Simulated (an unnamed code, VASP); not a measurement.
One calculation of Si7Ge, two programs

POSCAR

```
Si7Ge
1.0
    5.4679684317      0.0000000000      0.0000000000
    0.0000000000      5.4679684317      0.0000000000
    0.0000000000      0.0000000000      5.4679684317
Si Ge
7 1
Direct
    0.2524307582      0.2524307582      0.2524307582
    0.0000000000      0.5000000000      0.5000000000
    0.5000000000      0.5000000000      0.0000000000
    0.5000000000      0.0000000000      0.5000000000
    0.7475692418      0.2524307582      0.7475692418
    0.7475692418      0.7475692418      0.2524307582
    0.2524307582      0.7475692418      0.7475692418
    0.0000000000      0.0000000000      0.0548649839
```

Contents of INCAR.step1:

```
ALGO = Normal
EDIFF = 1E-4
ENCUT = 520
GGA = PE
ISMEAR = 0
LASPH = T
LCHARG = F
LREAL = F
LWAVE = T
NBANDS = 31
NELM = 60
PREC = Accurate
SIGMA = 0.05
```

The input INCAR.step2:

```
ALGO = Normal
EDIFF = 1E-6
ENCUT = 520
ISIF = 2
ISMEAR = 0
ISTART = 1
LASPH = T
LCHARG = F
LMIXTAU = T
LREAL = F
LWAVE = F
METAGGA = R2SCAN
NBANDS = 31
NELM = 60
PREC = Accurate
SIGMA = 0.05
```

Contents of KPOINTS:

```
k-points
0
Gamma
  6 6 6
```

Input for the unnamed code:

```yaml
crystal:
  lattice:
    - [5.4679684317, 0.0, 0.0]
    - [0.0, 5.4679684317, 0.0]
    - [0.0, 0.0, 5.4679684317]
  atoms:
    - { symbol: Si, position: [0.2524307582, 0.2524307582, 0.2524307582] }
    - { symbol: Si, position: [0.0, 0.5, 0.5] }
    - { symbol: Si, position: [0.5, 0.5, 0.0] }
    - { symbol: Si, position: [0.5, 0.0, 0.5] }
    - { symbol: Si, position: [0.7475692418, 0.2524307582, 0.7475692418] }
    - { symbol: Si, position: [0.7475692418, 0.7475692418, 0.2524307582] }
    - { symbol: Si, position: [0.2524307582, 0.7475692418, 0.7475692418] }
    - { symbol: Ge, position: [0.0, 0.0, 0.0548649839] }
basis:
  ecutwfc: 500
kpoints:
  mp_grid: { grid: [6, 6, 6] }
hamiltonian:
  xc: r2scan
scf:
  occupations: { method: gaussian, width: 0.05 }
output:
  forces: true
  stress: true
  eigenvalues: true
```

Alike in both runs: task single point; functional r2SCAN; k mesh 6 × 6 × 6; occupations gaussian, width 0.05 eV; no spin polarisation.

|  | VASP | unnamed code |
| --- | --- | --- |
| version | VASP 6.6.1 | unnamed code |
| potentials or method | VASP PAW PBE potentials, release 64 (Si, Ge_d) | scalar-relativistic, plane waves, PAW |
| plane-wave cutoff (eV) | 520 | 500 |
| valence electrons in the cell | 42 | 42 |

```csv
,VASP,unnamed code,unnamed code less VASP
gap on the k mesh at the Fermi level (eV),0.33,0.33,-0.007
least direct gap on the mesh (eV),0.33,0.33,-0.007
pressure (GPa),0.7,0.8,+0.19
"traceless stress, the component that is largest in VASP (GPa)",3.00,3.01,+0.011
rms of the force components (eV/Å),0.969,0.967,-0.0021
```

VASP's potentials were made for PBE, not for r2SCAN. Atom by atom the forces differ by 0.006 eV/Å (rms over components).

Cost of the runs:

- unnamed code: 16 s of wall time on 2 threads of a virtual AMD Turin (Zen 5), started by `dft run input.yaml --threads 2 --pin off --max-ram 5120MiB --backend cpu --events-out ev --progress --plain --runs-dir out`.

Each run was timed once on a host shared with other jobs, which can slow it. A time includes anything else that the run computed. The unnamed code was a development build. These times show the scale of the cost.
